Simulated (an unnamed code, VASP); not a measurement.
AgPt3: VASP beside the unnamed code

```
CELL_PARAMETERS angstrom
3.97800 0.00000 0.00000
0.00000 3.97800 0.00000
0.00000 0.00000 3.90000
ATOMIC_POSITIONS crystal
Ag 0.00000 0.00000 0.00000
Pt 0.00000 0.50000 0.50000
Pt 0.50000 0.00000 0.50000
Pt 0.50000 0.50000 0.00000
```

Change from the starting cell: equal xx and yy strain of +2 %, PAW files.

Alike in both runs: task electric field gradients; functional LDA; k mesh 9 × 9 × 9; occupations fermi-dirac, width 0.08 eV; no spin polarisation.

|  | VASP | unnamed code |
| --- | --- | --- |
| version | VASP 6.6.1 | unnamed code |
| potentials or method | VASP PAW LDA potentials, release 64 (Ag_sv_GW, Pt_sv_GW) | PAW with the unnamed code's default frozen-core files, scalar-relativistic |
| plane-wave cutoff (eV) | 470 | 420 |
| valence electrons in the cell | 73 | 73 |

|  | VASP | unnamed code | unnamed code less VASP |
| --- | --- | --- | --- |
| size of Vzz on the site where it differs most (V/Å²) | 21.4 | 6.3 | -15.04 |

LDA's correlation is that of Perdew and Zunger in VASP and of Perdew and Wang (1992) in the unnamed code.

Neither program's run includes spin-orbit coupling.

Time and hardware:

- unnamed code: 6.2 s of wall time on 1 thread of an Intel Xeon 6975P-C (Granite Rapids), started by `dft run input.yaml --threads 1 --pin off --max-ram 4096MiB --backend cpu --events-out ev --progress --plain --runs-dir out`.

Each time is that of a single run on a host shared with other jobs, which can slow it. A time includes anything else that the run computed. The unnamed code was a development build.
